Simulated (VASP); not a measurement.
# Al5Co2Ni3 (P4/mmm) in VASP: a series of runs, part 2 of 2

VASP 6.6.1. Earlier steps stand in the parts before.

**4. Single point, PBE, collinear spin, ferrimagnetic start**

This run uses another cell than the first one, of 11.94 Å³/atom.

Contents of INCAR:

```
PREC     = Accurate       # precision mode
ENCUT    = 520            # plane-wave cutoff, eV
EDIFF    = 1E-6           # SCF threshold, eV
ISMEAR   = 0              # smearing method
SIGMA    = 0.1            # smearing width, eV
LREAL    = F              # projectors in reciprocal space
LASPH    = T              # aspherical terms in the spheres
NELM     = 150            # most SCF steps
ALGO     = Normal         # electronic algorithm
ISIF     = 2              # what is computed and relaxed
LWAVE    = F              # write WAVECAR
LCHARG   = F              # write CHGCAR
ISPIN    = 2              # spin polarisation
MAGMOM   = 0 0 0 0 0 -3 3 2 -2 2 # initial moments
LORBIT   = 11             # projections on sites
LMAXMIX  = 4              # l up to which the mixer works
GGA      = PE             # functional
NBANDS   = 46             # bands
```

Contents of KPOINTS:

```
Automatic mesh
0
Gamma
  6 6 2
```

Contents of POSCAR:

```
Al5Co2Ni3
1.0
    2.8671033703      0.0000000000      0.0000000000
    0.0000000000      2.8671033703      0.0000000000
    0.0000000000      0.0000000000     14.5200772967
Al Co Ni
5 2 3
Direct
    0.5000000000      0.5000000000      0.8983657592
    0.5000000000      0.5000000000      0.1016342064
    0.5000000000      0.5000000000      0.3049305321
    0.5000000000      0.5000000000      0.5000000131
    0.5000000000      0.5000000000      0.6950694909
    0.0000000000      0.0000000000      0.4015431849
    0.0000000000      0.0000000000      0.5984568247
    0.0000000000      0.0000000000      0.7963611845
    0.0000000000      0.0000000000     -0.0000000126
    0.0000000000      0.0000000000      0.2036388168
```

Potentials or basis: VASP PAW PBE potentials, release 64 (Al, Co, Ni).

Command:

```console
> cat potpaw_PBE.64/Al/POTCAR potpaw_PBE.64/Co/POTCAR potpaw_PBE.64/Ni/POTCAR > POTCAR
> mpirun -np 1 vasp_std > vasp.out
```

OUTCAR:

```text
PREC = Accurate
   ENCUT = 520
   EDIFF = 1E-6
   ISMEAR = 0
   LREAL = F
   LASPH = T
   NELM = 150
   ISIF = 2
   ISPIN = 2
   LORBIT = 11
   GGA = PE

 ion  position               nearest neighbor table
   1  0.500  0.500  0.898-   9 2.51   9 2.51   9 2.51   9 2.51   8 2.51   8 2.51   8 2.51   8 2.51
                             2 2.95   5 2.95
   2  0.500  0.500  0.102-   9 2.51   9 2.51   9 2.51   9 2.51  10 2.51  10 2.51  10 2.51  10 2.51
                             1 2.95   3 2.95
   3  0.500  0.500  0.305-   6 2.47   6 2.47   6 2.47   6 2.47  10 2.50  10 2.50  10 2.50  10 2.50
                             4 2.83   2 2.95
   4  0.500  0.500  0.500-   7 2.48   7 2.48   7 2.48   7 2.48   6 2.48   6 2.48   6 2.48   6 2.48
                             5 2.83   3 2.83
   5  0.500  0.500  0.695-   7 2.47   7 2.47   7 2.47   7 2.47   8 2.50   8 2.50   8 2.50   8 2.50
                             4 2.83   1 2.95
   6  0.000  0.000  0.402-   3 2.47   3 2.47   3 2.47   3 2.47   4 2.48   4 2.48   4 2.48   4 2.48
                             7 2.86  10 2.87
   7  0.000  0.000  0.598-   5 2.47   5 2.47   5 2.47   5 2.47   4 2.48   4 2.48   4 2.48   4 2.48
                             6 2.86   8 2.87
   8  0.000  0.000  0.796-   5 2.50   5 2.50   5 2.50   5 2.50   1 2.51   1 2.51   1 2.51   1 2.51
                             7 2.87   9 2.96
   9  0.000  0.000  1.000-   2 2.51   2 2.51   2 2.51   2 2.51   1 2.51   1 2.51   1 2.51   1 2.51
                             8 2.96  10 2.96
  10  0.000  0.000  0.204-   3 2.50   3 2.50   3 2.50   3 2.50   2 2.51   2 2.51   2 2.51   2 2.51
                             6 2.87   9 2.96

  LATTYP: Found a simple tetragonal cell.
 ALAT       =     2.8671033703
 C/A-ratio  =     5.0643717444

  Lattice vectors:

 A1 = (   2.8671033703,   0.0000000000,   0.0000000000)
 A2 = (   0.0000000000,   2.8671033703,   0.0000000000)
 A3 = (   0.0000000000,   0.0000000000,  14.5200772967)

Analysis of symmetry for initial positions (statically):
=====================================================================
[... 2048 lines left out ...]
     43      13.3263      0.00000
 [bands above 43 left out]

------------------------ aborting loop because EDIFF is reached ----------------------------------------

  FORCE on cell =-STRESS in cart. coord.  units (eV):
  Direction    XX          YY          ZZ          XY          YZ          ZX
  --------------------------------------------------------------------------------------
  -------------------------------------------------------------------------------------
  Total       -0.0599512     -0.0599512      0.0910834      0.0000000      0.0000000      0.0000000
  in kB       -0.8047355     -0.8047355      1.2226272      0.0000000      0.0000000      0.0000000
  external PRESSURE =      -0.1289479 kB  Pullay stress =       0.0000000 kB

 VOLUME and BASIS-vectors are now :
 -----------------------------------------------------------------------------
  energy-cutoff  :      520.00
  volume of cell :      119.36
      direct lattice vectors                 reciprocal lattice vectors
     2.867103370  0.000000000  0.000000000     0.348784076  0.000000000  0.000000000
     0.000000000  2.867103370  0.000000000     0.000000000  0.348784076  0.000000000
     0.000000000  0.000000000 14.520077297     0.000000000  0.000000000  0.068870157

 POSITION                                       TOTAL-FORCE (eV/Angst)
 -----------------------------------------------------------------------------------
      1.43355      1.43355     13.04434        -0.000000     -0.000000     -0.003692
      1.43355      1.43355      1.47574        -0.000000     -0.000000      0.003723
      1.43355      1.43355      4.42761        -0.000000      0.000000     -0.005002
      1.43355      1.43355      7.26004        -0.000000     -0.000000      0.000258
      1.43355      1.43355     10.09246        -0.000000      0.000000      0.004729
      0.00000      0.00000      5.83044        -0.000000      0.000000      0.002227
      0.00000      0.00000      8.68964         0.000000      0.000000     -0.002158
      0.00000      0.00000     11.56323        -0.000000      0.000000      0.004846
      0.00000      0.00000     14.52008        -0.000000     -0.000000      0.000071
      0.00000      0.00000      2.95685        -0.000000      0.000000     -0.005001
 -----------------------------------------------------------------------------------
    total drift:                                0.000000      0.000000     -0.000026

  FREE ENERGIE OF THE ION-ELECTRON SYSTEM (eV)
  ---------------------------------------------------
  free  energy   TOTEN  =       -55.5011262464 eV

  energy  without entropy=      -55.4742273539  energy(sigma->0) =      -55.48767680

 total charge

# of ion       s       p       d       tot
------------------------------------------
    1        0.383   0.407   0.000   0.790
    2        0.383   0.407   0.000   0.790
    3        0.390   0.419   0.000   0.809
    4        0.392   0.424   0.000   0.816
    5        0.390   0.419   0.000   0.809
    6        0.435   0.497   7.507   8.439
    7        0.435   0.497   7.507   8.439
    8        0.470   0.506   8.460   9.437
    9        0.472   0.501   8.468   9.441
   10        0.470   0.506   8.460   9.437
--------------------------------------------------
tot          4.221   4.583  40.402  49.206

 magnetization (x)

# of ion       s       p       d       tot
------------------------------------------
    1       -0.000   0.001   0.000   0.000
    2        0.000  -0.001   0.000  -0.000
    3        0.001   0.003   0.000   0.004
    4        0.000  -0.000   0.000   0.000
    5       -0.001  -0.003   0.000  -0.004
    6       -0.003   0.006  -0.366  -0.362
    7        0.003  -0.006   0.366   0.363
    8       -0.000  -0.000   0.007   0.006
    9        0.000   0.000   0.000   0.000
   10        0.000   0.000  -0.007  -0.006
--------------------------------------------------
tot          0.000   0.000   0.000   0.000
```

OSZICAR:

```text
N       E                     dE             d eps       ncg     rms          rms(c)
DAV:   1     0.417855127484E+03    0.41786E+03   -0.25267E+04  3680   0.153E+03
DAV:   2    -0.256294146334E+02   -0.44348E+03   -0.41902E+03  3686   0.340E+02
DAV:   3    -0.603524486192E+02   -0.34723E+02   -0.31949E+02  4124   0.117E+02
[... 18 lines left out ...]
DAV:  22    -0.555010860100E+02   -0.90593E-04   -0.24158E-04  5168   0.192E-01    0.568E-02
DAV:  23    -0.555011165434E+02   -0.30533E-04   -0.96739E-05  5172   0.979E-02    0.222E-02
DAV:  24    -0.555011241568E+02   -0.76134E-05   -0.29609E-05  4476   0.551E-02    0.138E-02
DAV:  25    -0.555011257995E+02   -0.16426E-05   -0.40278E-06  3928   0.207E-02    0.712E-03
DAV:  26    -0.555011262464E+02   -0.44692E-06   -0.10043E-06  2410   0.123E-02
   1 F= -.55501126E+02 E0= -.55487677E+02  d E =-.268989E-01  mag=     0.0017
```

stdout:

```text
POSCAR found type information on POSCAR AlCoNi
 POSCAR found :  3 types and      10 ions
 scaLAPACK will be used
 LDA part: xc-table for (Slater+PW92), standard interpolation
 POSCAR, INCAR and KPOINTS ok, starting setup
 FFT: planning ... GRIDC
 FFT: planning ... GRID_SOFT
 FFT: planning ... GRID
 WAVECAR not read
 entering main loop
```

It took 8.4 min on 1 thread of Oxide Virtual Turin-like, shared host; peak memory 0.35 GiB.

What came out:

- Free energy: -55.5011 eV
- Pressure: 0.0 GPa
- Largest force: 0.005 eV/Å
- Net moment: 0.00 μB per cell
- Site moments: Al +0.00, -0.00 (each value once); Co -0.36, +0.36; Ni +0.01, +0.00, -0.01 μB
- Valence electrons inside the program's atomic spheres: Al 0.79, 0.81, 0.82 (each value once); Co 8.44; Ni 9.44

Forces on the atoms (eV/Å):
```
Al   0.000  0.000 -0.004
Al   0.000  0.000  0.004
Al   0.000  0.000 -0.005
Al   0.000  0.000  0.000
Al   0.000  0.000  0.005
Co   0.000  0.000  0.002
Co   0.000  0.000 -0.002
Ni   0.000  0.000  0.005
Ni   0.000  0.000  0.000
Ni   0.000  0.000 -0.005
```

Stress tensor (GPa, compression positive):
```
-0.08  0.00  0.00
 0.00 -0.08  0.00
 0.00  0.00  0.12
```

Caveat: the k points lie up to 0.37 Å⁻¹ apart.

**5. The runs side by side**

| spin | cell | k mesh | gap on the mesh (eV) | pressure (GPa) | moment (μB) | largest force (eV/Å) |
| --- | --- | --- | --- | --- | --- | --- |
| collinear, ferrimagnetic start | a = 2.956, b = 2.956, c = 14.781 Å, 10 atoms, atomic positions A | 6 × 6 × 2 | none | -11.0 | 0.00 | 0.42 |
| off | a = 2.867, b = 2.867, c = 14.485 Å, 10 atoms, atomic positions B | 14 × 14 × 4 | none | 0.0 | - | 0.01 |
| collinear, ferrimagnetic start | a = 2.867, b = 2.867, c = 14.520 Å, 10 atoms, atomic positions C | 6 × 6 × 2 | none | 0.0 | 0.00 | 0.01 |

Alike in all rows: task single point; level PBE; potentials or basis VASP PAW PBE potentials, release 64 (Al, Co, Ni); cutoff (eV) 520; smearing gaussian 0.1 eV.

Caveats: some runs use coarse meshes; the cell stands under tension (at least some runs).

Total energies depend on the potentials used, so only differences within one code and one set of settings carry meaning.
